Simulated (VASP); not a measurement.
# SrO (Fm-3m) in VASP: single point with LDA

Aim: the single point of SrO with LDA.

Everything below comes from runs of VASP 6.6.1. Logs are shortened: lines on timing, memory, paths and dates and some standing lists are left out, and cuts for length are marked.

**1. The cell of the first run**

The structure is cubic, space group Fm-3m (No. 225). The conventional cell has a = 5.065 Å, b = 5.065 Å, c = 5.065 Å, α = 90.00°, β = 90.00°, γ = 90.00°. Sr (site symmetry m-3m) has 6 O at 2.53 Å within 3.3 Å. Within 3.3 Å of O (site symmetry m-3m) lie 6 Sr at 2.53 Å.

**2. Single point, LDA**

The input, INCAR:

```
SYSTEM = SrO
PREC     = Accurate       ! precision mode
ENCUT    = 600            ! plane-wave cutoff, eV
EDIFF    = 1E-6           ! SCF threshold, eV
ISMEAR   = 0              ! smearing method
SIGMA    = 0.02           ! smearing width, eV
LREAL    = .False.        ! projectors in reciprocal space
LASPH    = .True.         ! aspherical terms in the spheres
NELM     = 120            ! most SCF steps
ALGO     = Normal         ! electronic algorithm
ISIF     = 2              ! what is computed and relaxed
LWAVE    = .False.        ! write WAVECAR
LCHARG   = .False.        ! write CHGCAR
NBANDS   = 15             ! bands
GGA_COMPAT= .False.
```

The input, KPOINTS:

```
regular mesh
0
Gamma
  6 6 6
  0 0 0
```

The input, POSCAR:

```
SrO
1.0
    0.0000000000      2.5323443919      2.5323443919
    2.5323443919      0.0000000000      2.5323443919
    2.5323443919      2.5323443919      0.0000000000
Sr O
1 1
Direct
    0.0000000000      0.0000000000      0.0000000000
    0.5000000000      0.5000000000      0.5000000000
```

Potentials or basis: VASP PAW LDA potentials, release 64 (Sr_sv, O).

The run is started by

```console
$ cat potpaw_LDA.64/Sr_sv/POTCAR potpaw_LDA.64/O/POTCAR > POTCAR
$ mpirun -np 1 vasp_std > vasp.out
```

OUTCAR:

```text
SYSTEM = SrO
   PREC = Accurate
   ENCUT = 600
   EDIFF = 1E-6
   ISMEAR = 0
   LREAL = .False.
   LASPH = .True.
   NELM = 120
   ISIF = 2

 ion  position               nearest neighbor table
   1  0.000  0.000  0.000-   2 2.53   2 2.53   2 2.53   2 2.53   2 2.53   2 2.53
   2  0.500  0.500  0.500-   1 2.53   1 2.53   1 2.53   1 2.53   1 2.53   1 2.53

  LATTYP: Found a face centered cubic cell.
 ALAT       =     5.0646887838

  Lattice vectors:

 A1 = (   0.0000000000,   2.5323443919,   2.5323443919)
 A2 = (   2.5323443919,   0.0000000000,   2.5323443919)
 A3 = (   2.5323443919,   2.5323443919,   0.0000000000)

Analysis of symmetry for initial positions (statically):
=====================================================================
 Subroutine PRICEL returns:
 Original cell was already a primitive cell.

 Routine SETGRP: Setting up the symmetry group for a
 face centered cubic supercell.

 Subroutine GETGRP returns: Found 48 space group operations
 (whereof 48 operations were pure point group operations)
 out of a pool of 48 trial point group operations.

The static configuration has the point symmetry O_h .

Analysis of symmetry for dynamics (positions and initial velocities):
=====================================================================
 Subroutine PRICEL returns:
 Original cell was already a primitive cell.

 Routine SETGRP: Setting up the symmetry group for a
 face centered cubic supercell.

 Subroutine GETGRP returns: Found 48 space group operations
 (whereof 48 operations were pure point group operations)
 out of a pool of 48 trial point group operations.

The dynamic configuration has the point symmetry O_h .

 Subroutine INISYM returns: Found 48 space group operations
 (whereof 48 operations are pure point group operations),
 and found     1 'primitive' translations

----------------------------------------------------------------------------------------

                                     Primitive cell

  volume of cell :      32.4787

  direct lattice vectors                    reciprocal lattice vectors
     0.000000000  2.532344392  2.532344392    -0.197445498  0.197445498  0.197445498
     2.532344392  0.000000000  2.532344392     0.197445498 -0.197445498  0.197445498
     2.532344392  2.532344392  0.000000000     0.197445498  0.197445498 -0.197445498

  length of vectors
     3.581275784  3.581275784  3.581275784     0.341985635  0.341985635  0.341985635

  position of ions in fractional coordinates (direct lattice)
     0.000000000  0.000000000  0.000000000
     0.500000000  0.500000000  0.500000000

  ion indices of the primitive-cell ions
   primitive index   ion index
                 1           1
                 2           2

----------------------------------------------------------------------------------------

 KPOINTS: regular mesh

Automatic generation of k-mesh.
 Grid dimensions read from file:
 generate k-points for:    6    6    6

 Generating k-lattice:

  Cartesian coordinates                     Fractional coordinates (reciprocal lattice)
    -0.032907583  0.032907583  0.032907583     0.166666667  0.000000000  0.000000000
     0.032907583 -0.032907583  0.032907583     0.000000000  0.166666667  0.000000000
     0.032907583  0.032907583 -0.032907583     0.000000000  0.000000000  0.166666667

  Length of vectors
     0.056997606  0.056997606  0.056997606

  Shift w.r.t. Gamma in fractional coordinates (k-lattice)
     0.000000000  0.000000000  0.000000000

 Subroutine IBZKPT returns following result:
 ===========================================

 Found     16 irreducible k-points:

 Following reciprocal coordinates:
            Coordinates               Weight
  0.000000  0.000000  0.000000      1.000000
  0.166667  0.000000  0.000000      8.000000
  0.333333  0.000000  0.000000      8.000000
  0.500000  0.000000  0.000000      4.000000
  0.166667  0.166667  0.000000      6.000000
  0.333333  0.166667  0.000000     24.000000
[... 8 lines left out ...]
 -0.333333  0.333333  0.166667     24.000000
 -0.333333  0.500000  0.166667     12.000000
   k-points           NKPTS =     16   k-points in BZ     NKDIM =     16   number of bands    NBANDS=     15
   number of dos      NEDOS =    301   number of ions     NIONS =      2
   total plane-waves  NPLWV =  27000
   dimension x,y,z NGX =    30 NGY =   30 NGZ =   30
   dimension x,y,z NGXF=    60 NGYF=   60 NGZF=   60
   ions per type =               1   1
   NGX,Y,Z   is equivalent  to a cutoff of  13.93, 13.93, 13.93 a.u.
   NGXF,Y,Z  is equivalent  to a cutoff of  27.85, 27.85, 27.85 a.u.
 SYSTEM =  SrO
   PREC   = accura    normal or accurate (medium, high low for compatibility)
   ISTART =      0    job   : 0-new  1-cont  2-samecut
   ICHARG =      2    charge: 1-file 2-atom 10-const
   ISPIN  =      1    spin polarized calculation?
   LNONCOLLINEAR =      F non collinear calculations
   LSORBIT =      F    spin-orbit coupling
   LASPH  =      T    aspherical Exc in radial PAW
   ENCUT  =  600.0 eV  44.10 Ry    6.64 a.u.   7.15  7.15  7.15*2*pi/ulx,y,z
   NELM   =    120;   NELMIN=  2; NELMDL= -5     # of ELM steps
   EDIFF  = 0.1E-05   stopping-criterion for ELM
   LREAL  =      F    real-space projection
   EDIFFG = 0.1E-04   stopping-criterion for IOM
   NSW    =      0    number of steps for IOM
   IBRION =     -1    ionic relax: 0-MD 1-quasi-New 2-CG
   NFREE  =      0    steps in history (QN), initial steepest desc. (CG)
   ISIF   =      2    stress and relaxation
   ISYM   =      2    0-nonsym 1-usesym 2-fastsym
   POTIM  = 0.5000    time-step for ionic-motion
   TEBEG  =    0.0;   TEEND  =   0.0 temperature during run
   PSTRESS=    0.0 pullay stress
   NELECT =      16.0000    total number of electrons
   NUPDOWN=      -1.0000    fix difference up-down
   EMIN   =  10.00;   EMAX   =-10.00  energy-range for DOS
   EFERMI =   0.00;   METHOD = LEGACY
   ISMEAR =     0;   SIGMA  =   0.02  broadening in eV -4-tet -1-fermi 0-gaus
   EFERMI_NEDOS =   21; number of points for ismear=-14 and -15
   IALGO  =     38    algorithm
   IMIX   =      4    mixing-type and parameters
     AMIX     =   0.40;   BMIX     =  1.00
     AMIX_MAG =   1.60;   BMIX_MAG =  1.00
  volume/ion in A,a.u.               =      16.24       109.59
  Fermi-wavevector in a.u.,A,eV,Ry     =   1.292951  2.443323 22.745162  1.671722
  Thomas-Fermi vector in A             =   2.424627
   LORBIT       =      0    0 simple, 1 ext, 2 COOP (PROOUT), +10 PAW based schemes
   GGA     = CA    functional components
   LHFCALC =     F    Hartree Fock is set to
   AEXX    =    0.0000 exact exchange contribution
   IVDW    =     0    specifies the selected vdW correction
   LEPSILON=     F    determine dielectric tensor
   LRPA    =     F    only Hartree local field effects (RPA)
 non-spin polarized calculation
 Gauss-broadening in eV      SIGMA  =   0.02
  energy-cutoff  :      600.00
  volume of cell :       32.48
 maximum number of plane-waves:      1106
 NGX is ok and might be reduce to    30

 number of electron      15.9999999 magnetization

 Free energy of the ion-electron system (eV)
  ---------------------------------------------------
  ext. energy  EPLUGINS =         0.00000000
  ---------------------------------------------------
  free energy    TOTEN  =       -13.38865173 eV

  energy without entropy =      -13.38865173  energy(sigma->0) =      -13.38865173

 E-fermi :   1.7783     XC(G=0): -10.7423

 val. band max:        1.5696140245   @ k =   0.0000   0.0000   0.0000
 cond. band min:       4.6305232199   @ k =   0.5000   0.5000   0.0000
 fundamental gap:      3.0609091954
 Fermi energy:         1.7782745411

 k-point     1 :       0.0000    0.0000    0.0000
  band No.  band energies     occupation
      1     -30.3669      2.00000
      2     -13.2484      2.00000
      3     -12.0397      2.00000
      4     -12.0397      2.00000
      5     -12.0397      2.00000
      6       1.5696      2.00000
      7       1.5696      2.00000
      8       1.5696      2.00000
      9       5.7006      0.00000
     10       7.7675      0.00000
     11       7.7675      0.00000
     12       7.7675      0.00000
     13      10.0985      0.00000
     14      10.0985      0.00000
     15      14.2177      0.00000

 k-point     2 :       0.1667    0.0000    0.0000
  band No.  band energies     occupation
      1     -30.3233      2.00000
      2     -13.8794      2.00000
      3     -12.0638      2.00000
      4     -12.0638      2.00000
      5     -11.5093      2.00000
      6       0.7954      2.00000
      7       1.2042      2.00000
      8       1.2042      2.00000
      9       6.8954      0.00000
     10       7.5539      0.00000
     11       8.3396      0.00000
     12       8.3396      0.00000
     13      10.8609      0.00000
     14      10.8609      0.00000
     15      16.0030      0.00000

 k-point     3 :       0.3333    0.0000    0.0000
  band No.  band energies     occupation
      1     -30.2346      2.00000
      2     -14.6593      2.00000
      3     -12.1108      2.00000
      4     -12.1108      2.00000
      5     -10.9315      2.00000
      6      -0.3104      2.00000
      7       0.5855      2.00000
      8       0.5855      2.00000
      9       7.7898      0.00000
     10       9.0684      0.00000
     11       9.7383      0.00000
     12       9.7383      0.00000
     13      12.5562      0.00000
     14      12.5562      0.00000
     15      17.8789      0.00000
[... 199 lines left out ...]
 k-point    15 :      -0.3333    0.3333    0.1667
  band No.  band energies     occupation
      1     -30.1495      2.00000
      2     -14.3729      2.00000
      3     -12.6870      2.00000
      4     -12.5114      2.00000
      5     -11.2837      2.00000
      6       0.1438      2.00000
      7       0.8885      2.00000
      8       0.9663      2.00000
      9       7.7984      0.00000
     10       7.9231      0.00000
     11      10.9054      0.00000
     12      11.9752      0.00000
     13      13.4573      0.00000
     14      14.8844      0.00000
     15      15.6954      0.00000

 k-point    16 :      -0.3333    0.5000    0.1667
  band No.  band energies     occupation
      1     -30.1366      2.00000
      2     -13.8933      2.00000
      3     -13.0311      2.00000
      4     -12.6730      2.00000
      5     -11.6044      2.00000
      6       0.6205      2.00000
      7       1.1782      2.00000
      8       1.2633      2.00000
      9       6.1173      0.00000
     10       9.2475      0.00000
     11      10.3650      0.00000
     12      12.9661      0.00000
     13      13.1023      0.00000
     14      14.8782      0.00000
     15      15.4826      0.00000

------------------------ aborting loop because EDIFF is reached ----------------------------------------

  FORCE on cell =-STRESS in cart. coord.  units (eV):
  Direction    XX          YY          ZZ          XY          YZ          ZX
  --------------------------------------------------------------------------------------
  -------------------------------------------------------------------------------------
  Total        0.1431608      0.1431608      0.1431608      0.0000000      0.0000000      0.0000000
  in kB        7.0621398      7.0621398      7.0621398      0.0000000      0.0000000      0.0000000
  external PRESSURE =       7.0621398 kB  Pullay stress =       0.0000000 kB

 VOLUME and BASIS-vectors are now :
 -----------------------------------------------------------------------------
  energy-cutoff  :      600.00
  volume of cell :       32.48
      direct lattice vectors                 reciprocal lattice vectors
     0.000000000  2.532344392  2.532344392    -0.197445498  0.197445498  0.197445498
     2.532344392  0.000000000  2.532344392     0.197445498 -0.197445498  0.197445498
     2.532344392  2.532344392  0.000000000     0.197445498  0.197445498 -0.197445498

 POSITION                                       TOTAL-FORCE (eV/Angst)
 -----------------------------------------------------------------------------------
      0.00000      0.00000      0.00000         0.000000      0.000000      0.000000
      2.53234      2.53234      2.53234        -0.000000     -0.000000     -0.000000
 -----------------------------------------------------------------------------------
    total drift:                                0.000000      0.000000      0.000000

  FREE ENERGIE OF THE ION-ELECTRON SYSTEM (eV)
  ---------------------------------------------------
  free  energy   TOTEN  =       -13.3886517269 eV

  energy  without entropy=      -13.3886517269  energy(sigma->0) =      -13.38865173
```

It took 15 s on 1 thread of Intel Xeon 8481C, shared host; peak memory 0.15 GiB.

What came out:

```yaml
Free_energy: -13.3887 eV
Pressure: 0.7 GPa
Band_gap_on_the_k_mesh: 3.06 eV (least direct gap 3.11 eV)
```

Levels at points of the mesh, in eV from the valence-band top:
```tsv
k point	band 5	band 6	band 7	band 8	band 9	band 10	band 11	band 12
(0.00, 0.00, 0.00)	-13.61	0.00	0.00	0.00	4.13	6.20	6.20	6.20
(0.50, 0.00, 0.00)	-12.29	-2.33	-1.25	-1.25	6.64	8.63	9.07	9.07
(0.50, 0.50, 0.00)	-14.05	-0.34	-0.05	-0.05	3.06	8.11	10.49	10.58
```

A k mesh can miss the band edges.
